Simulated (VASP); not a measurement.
# WBrCl3O (P1) in VASP: further runs

WBrCl3O is run at these levels: PBE+D3(BJ); tasks: single point.

Everything below comes from runs of VASP 6.6.1. Logs are shortened: lines on timing, memory, paths and dates and some standing lists are left out, and cuts for length are marked.

## 1. The cell of the first run

The typed cell holds 6 atoms: a = 3.906 Å, b = 6.383 Å, c = 6.497 Å, α = 86.38°, β = 72.17°, γ = 72.33°.

## 2. Single point, PBE+D3(BJ) (atom 3 (Cl) moved -0.150 Å along Cartesian [1 1 0])

INCAR reads:

```
SYSTEM = WBrCl3O
  PREC = Accurate
  ENCUT = 520
  EDIFF = 1E-7
  ISMEAR = 0
  SIGMA = 0.05
  LREAL = .False.
  LASPH = .True.
  NELM = 100
  ALGO = Normal
  ISIF = 2
  LWAVE = .False.
  LCHARG = .False.
  GGA = PE
  IVDW = 12
  NBANDS = 33
```

KPOINTS reads:

```
Automatic mesh
0
Gamma
  8 6 6
  0 0 0
```

POSCAR reads:

```
WBrCl3O
1.0
    3.9064323425     -0.0017316811      0.0126510597
    1.9403212445      6.0798969100     -0.1281911936
    1.9698079037     -0.0672932138      6.1910776846
W Br Cl O
1 1 3 1
Direct
    0.0111066903      0.9976512350      0.9961851633
    0.8022580666      0.2028165489      0.3424451193
   -0.0072342753      0.3039136591      0.8177865121
    0.1502149169      0.6751962318      0.1756905741
    0.3409464342      0.8049463517      0.6714419844
    0.5623883636      0.9980218059      0.9961276775
```

Potentials or basis: VASP PAW PBE potentials, release 64 (W_sv, Br, Cl, O).

Run with:

```bash
> cat potpaw_PBE.64/W_sv/POTCAR potpaw_PBE.64/Br/POTCAR potpaw_PBE.64/Cl/POTCAR potpaw_PBE.64/O/POTCAR > POTCAR
> mpirun -np 1 vasp_std > vasp.out
```

OUTCAR:

```text
SYSTEM = WBrCl3O
   PREC = Accurate
   ENCUT = 520
   EDIFF = 1E-7
   ISMEAR = 0
   LREAL = .False.
   LASPH = .True.
   NELM = 100
   ISIF = 2
   GGA = PE
   IVDW = 12
 IVDW          = 12

 ion  position               nearest neighbor table
   1  0.011  0.998  0.996-   6 1.75   6 2.15   3 2.20   4 2.30   5 2.31   2 2.46
   2  0.802  0.203  0.342-   1 2.46
   3  0.993  0.304  0.818-   1 2.20
   4  0.150  0.675  0.176-   1 2.30
   5  0.341  0.805  0.671-   1 2.31
   6  0.562  0.998  0.996-   1 1.75   1 2.15

  LATTYP: Found a triclinic cell.
 ALAT       =     6.3832927201
 B/A-ratio  =     1.3364542055
 C/A-ratio  =     0.6119808981
 COS(alpha) =     0.0024175904
 COS(beta)  =     0.3034798301
 COS(gamma) =     0.6573802911

  Lattice vectors:

 A1 = (   1.9403212445,   6.0798969100,  -0.1281911936)
 A2 = (   0.0036968057,   6.0143353773,   6.0502354313)
 A3 = (   3.9064323425,  -0.0017316811,   0.0126510597)

Analysis of symmetry for initial positions (statically):
=====================================================================
 Subroutine PRICEL returns:
 Original cell was already a primitive cell.

 Routine SETGRP: Setting up the symmetry group for a
 triclinic supercell.

 Subroutine GETGRP returns: Found  1 space group operations
 (whereof  1 operations were pure point group operations)
 out of a pool of  2 trial point group operations.

The static configuration has the point symmetry C_1 .

Analysis of symmetry for dynamics (positions and initial velocities):
=====================================================================
 Subroutine PRICEL returns:
 Original cell was already a primitive cell.

 Routine SETGRP: Setting up the symmetry group for a
 triclinic supercell.

 Subroutine GETGRP returns: Found  1 space group operations
 (whereof  1 operations were pure point group operations)
 out of a pool of  2 trial point group operations.

The dynamic configuration has the point symmetry C_1 .

 Subroutine INISYM returns: Found  1 space group operations
 (whereof  1 operations are pure point group operations),
 and found     1 'primitive' translations

----------------------------------------------------------------------------------------

                                     Primitive cell

  volume of cell :     146.8768

  direct lattice vectors                    reciprocal lattice vectors
     3.906432343 -0.001731681  0.012651060     0.256217978 -0.083506640 -0.082428239
     1.940321244  6.079896910 -0.128191194     0.000067197  0.164492275  0.001766550
     1.969807904 -0.067293214  6.191077685    -0.000522173  0.003576584  0.161727782

  length of vectors
     3.906453212  6.383292720  6.497238987     0.281807427  0.164501774  0.161768167

  position of ions in fractional coordinates (direct lattice)
     0.011106690  0.997651235  0.996185163
     0.802258067  0.202816549  0.342445119
     0.992765725  0.303913659  0.817786512
     0.150214917  0.675196232  0.175690574
     0.340946434  0.804946352  0.671441984
     0.562388364  0.998021806  0.996127677

  ion indices of the primitive-cell ions
   primitive index   ion index
                 1           1
                 2           2
                 3           3
                 4           4
                 5           5
                 6           6

----------------------------------------------------------------------------------------

 KPOINTS: Automatic mesh

Automatic generation of k-mesh.
 Grid dimensions read from file:
 generate k-points for:    8    6    6

 Generating k-lattice:

  Cartesian coordinates                     Fractional coordinates (reciprocal lattice)
     0.032027247 -0.010438330 -0.010303530     0.125000000 -0.000000000 -0.000000000
     0.000011199  0.027415379  0.000294425    -0.000000000  0.166666667 -0.000000000
    -0.000087029  0.000596097  0.026954630    -0.000000000  0.000000000  0.166666667

  Length of vectors
     0.035225928  0.027416962  0.026961361

  Shift w.r.t. Gamma in fractional coordinates (k-lattice)
     0.000000000  0.000000000  0.000000000

 Subroutine IBZKPT returns following result:
 ===========================================

 Found    148 irreducible k-points:

 Following reciprocal coordinates:
            Coordinates               Weight
  0.000000  0.000000  0.000000      1.000000
  0.125000  0.000000  0.000000      2.000000
  0.250000  0.000000  0.000000      2.000000
  0.375000 -0.000000  0.000000      2.000000
  0.500000  0.000000  0.000000      1.000000
 -0.000000  0.166667 -0.000000      2.000000
[... 16 lines left out ...]
  0.125000  0.500000 -0.000000      2.000000
  0.250000  0.500000  0.000000      2.000000
 [... further k-points ...]
   k-points           NKPTS =    148   k-points in BZ     NKDIM =    148   number of bands    NBANDS=     33
   number of dos      NEDOS =    301   number of ions     NIONS =      6
   total plane-waves  NPLWV =  69120
   dimension x,y,z NGX =    30 NGY =   48 NGZ =   48
   dimension x,y,z NGXF=    60 NGYF=   96 NGZF=   96
   ions per type =               1   1   3   1
   NGX,Y,Z   is equivalent  to a cutoff of  12.77, 12.50, 12.28 a.u.
   NGXF,Y,Z  is equivalent  to a cutoff of  25.53, 25.00, 24.56 a.u.
 SYSTEM =  WBrCl3O
   PREC   = accura    normal or accurate (medium, high low for compatibility)
   ISTART =      0    job   : 0-new  1-cont  2-samecut
   ICHARG =      2    charge: 1-file 2-atom 10-const
   ISPIN  =      1    spin polarized calculation?
   LNONCOLLINEAR =      F non collinear calculations
   LSORBIT =      F    spin-orbit coupling
   LASPH  =      T    aspherical Exc in radial PAW
   ENCUT  =  520.0 eV  38.22 Ry    6.18 a.u.   7.26 11.87 12.08*2*pi/ulx,y,z
   NELM   =    100;   NELMIN=  2; NELMDL= -5     # of ELM steps
   EDIFF  = 0.1E-06   stopping-criterion for ELM
   LREAL  =      F    real-space projection
   EDIFFG = 0.1E-05   stopping-criterion for IOM
   NSW    =      0    number of steps for IOM
   IBRION =     -1    ionic relax: 0-MD 1-quasi-New 2-CG
   NFREE  =      0    steps in history (QN), initial steepest desc. (CG)
   ISIF   =      2    stress and relaxation
   ISYM   =      2    0-nonsym 1-usesym 2-fastsym
   POTIM  = 0.5000    time-step for ionic-motion
   TEBEG  =    0.0;   TEEND  =   0.0 temperature during run
   PSTRESS=    0.0 pullay stress
   NELECT =      48.0000    total number of electrons
   NUPDOWN=      -1.0000    fix difference up-down
   EMIN   =  10.00;   EMAX   =-10.00  energy-range for DOS
   EFERMI =   0.00;   METHOD = LEGACY
   ISMEAR =     0;   SIGMA  =   0.05  broadening in eV -4-tet -1-fermi 0-gaus
   EFERMI_NEDOS =   21; number of points for ismear=-14 and -15
   IALGO  =     38    algorithm
   IMIX   =      4    mixing-type and parameters
     AMIX     =   0.40;   BMIX     =  1.00
     AMIX_MAG =   1.60;   BMIX_MAG =  1.00
  volume/ion in A,a.u.               =      24.48       165.20
  Fermi-wavevector in a.u.,A,eV,Ry     =   1.127641  2.130932 17.300813  1.271574
  Thomas-Fermi vector in A             =   2.264328
   LORBIT       =      0    0 simple, 1 ext, 2 COOP (PROOUT), +10 PAW based schemes
   GGA     = PE    functional components
   LHFCALC =     F    Hartree Fock is set to
   AEXX    =    0.0000 exact exchange contribution
   IVDW    =    12    specifies the selected vdW correction
   LEPSILON=     F    determine dielectric tensor
   LRPA    =     F    only Hartree local field effects (RPA)
 non-spin polarized calculation
 Gauss-broadening in eV      SIGMA  =   0.05
  energy-cutoff  :      520.00
  volume of cell :      146.88
 maximum number of plane-waves:      3982
 NGX is ok and might be reduce to    30

 number of electron      47.9999997 magnetization

 Free energy of the ion-electron system (eV)
  ---------------------------------------------------
  ext. energy  EPLUGINS =         0.00000000
  ---------------------------------------------------
  free energy    TOTEN  =       -31.62829118 eV

  energy without entropy =      -31.62829118  energy(sigma->0) =      -31.62829118

 E-fermi :   0.8107     XC(G=0):  -8.5493

 val. band max:        0.3983344446   @ k =   0.0000   0.0000   0.0000
 cond. band min:       2.0313993769   @ k =   0.0000   0.0000   0.0000
 fundamental gap:      1.6330649324
 Fermi energy:         0.8106525413

 k-point     1 :       0.0000    0.0000    0.0000
  band No.  band energies     occupation
      1     -74.4678      2.00000
      2     -38.8185      2.00000
      3     -38.6219      2.00000
      4     -38.5380      2.00000
      5     -18.0087      2.00000
      6     -14.0296      2.00000
[... 25 lines left out ...]
     32       9.6969      0.00000
     33       9.7952      0.00000

 k-point     2 :       0.1250    0.0000    0.0000
  band No.  band energies     occupation
      1     -74.4677      2.00000
      2     -38.8269      2.00000
      3     -38.6216      2.00000
      4     -38.5376      2.00000
      5     -17.8604      2.00000
      6     -14.0033      2.00000
[... 25 lines left out ...]
     32       9.9054      0.00000
     33      10.3131      0.00000

 k-point     3 :       0.2500    0.0000    0.0000
  band No.  band energies     occupation
      1     -74.4676      2.00000
      2     -38.8472      2.00000
      3     -38.6207      2.00000
      4     -38.5367      2.00000
      5     -17.4747      2.00000
      6     -13.9394      2.00000
[... 25 lines left out ...]
     32      10.1950      0.00000
     33      10.6213      0.00000

 k-point     4 :       0.3750   -0.0000    0.0000
  band No.  band energies     occupation
      1     -74.4674      2.00000
      2     -38.8673      2.00000
      3     -38.6197      2.00000
      4     -38.5358      2.00000
      5     -17.0384      2.00000
      6     -13.8760      2.00000
[... 673 lines left out ...]
     32       9.3079      0.00000
     33       9.4351      0.00000

 k-point    23 :       0.1250    0.5000   -0.0000
  band No.  band energies     occupation
      1     -74.4677      2.00000
      2     -38.8269      2.00000
      3     -38.6216      2.00000
      4     -38.5376      2.00000
      5     -17.8594      2.00000
      6     -13.8825      2.00000
[... 25 lines left out ...]
     32       9.5917      0.00000
     33       9.7729      0.00000

 k-point    24 :       0.2500    0.5000    0.0000
  band No.  band energies     occupation
      1     -74.4676      2.00000
      2     -38.8472      2.00000
      3     -38.6207      2.00000
      4     -38.5367      2.00000
      5     -17.4740      2.00000
      6     -13.8725      2.00000
[... 25 lines left out ...]
     32      10.0758      0.00000
     33      10.3140      0.00000

 [... further k-points ...]

------------------------ aborting loop because EDIFF is reached ----------------------------------------

 Edisp (eV)   -1.27892

 E8    (eV) :    -0.5018

  FORCE on cell =-STRESS in cart. coord.  units (eV):
  Direction    XX          YY          ZZ          XY          YZ          ZX
  --------------------------------------------------------------------------------------
  -------------------------------------------------------------------------------------
  Total       0.91839     3.51145     1.29235     0.56284    -1.53877    -0.34892
  in kB      10.01813    38.30395    14.09740     6.13960   -16.78539    -3.80614
  external pressure =       20.81 kB  Pullay stress =        0.00 kB

 VOLUME and BASIS-vectors are now :
 -----------------------------------------------------------------------------
  energy-cutoff  :      520.00
  volume of cell :      146.88
      direct lattice vectors                 reciprocal lattice vectors
     3.906432343 -0.001731681  0.012651060     0.256217978 -0.083506640 -0.082428239
     1.940321244  6.079896910 -0.128191194     0.000067197  0.164492275  0.001766550
     1.969807904 -0.067293214  6.191077685    -0.000522173  0.003576584  0.161727782

 POSITION                                       TOTAL-FORCE (eV/Angst)
 -----------------------------------------------------------------------------------
      3.94144      5.99856      6.03971         0.172679     -1.070304      0.588651
      4.20205      1.20867      2.10425         0.018739      0.038713      0.084084
      6.07874      1.79101      5.03658         0.370297      1.612089     -0.790033
      2.24298      4.09304      1.00306         0.022972     -0.205452      0.074910
      4.21635      4.84822      4.05808         0.028465     -0.244271     -0.074863
      6.09560      5.99986      6.04628        -0.613152     -0.130776      0.117252
 -----------------------------------------------------------------------------------
    total drift:                                0.000274      0.000089      0.000523

  FREE ENERGIE OF THE ION-ELECTRON SYSTEM (eV)
  ---------------------------------------------------
  free  energy   TOTEN  =       -32.9072156912 eV

  energy  without entropy=      -32.9072156912  energy(sigma->0) =      -32.90721569
```

It took 14 min on 1 thread of Intel Xeon 8481C, shared host; peak memory 0.76 GiB.

What came out:

```yaml
Free_energy: -32.9072 eV
Pressure: 2.1 GPa
Largest_force: 1.833 eV/Å
Band_gap_on_the_k_mesh: 1.63 eV
Dispersion_energy_per_atom: -0.213 eV
```

Forces in eV/Å, atoms in the order of the input:
```
W    0.173 -1.070  0.589
Br   0.019  0.039  0.084
Cl   0.370  1.612 -0.790
Cl   0.023 -0.205  0.075
Cl   0.028 -0.244 -0.075
O   -0.613 -0.131  0.117
```

Stress tensor (GPa, compression positive):
```
 1.00  0.61 -0.38
 0.61  3.83 -1.68
-0.38 -1.68  1.41
```

Caveat: the cell differs from its parent crystal (atom 3 (Cl) moved -0.150 Å along Cartesian [1 1 0]); spin-orbit coupling is left out, which moves the levels of the heavy elements; forces of over 1 eV/Å act on the atoms, so gaps and moduli don't describe the material at rest.

(Continued in part 2 of 2.)
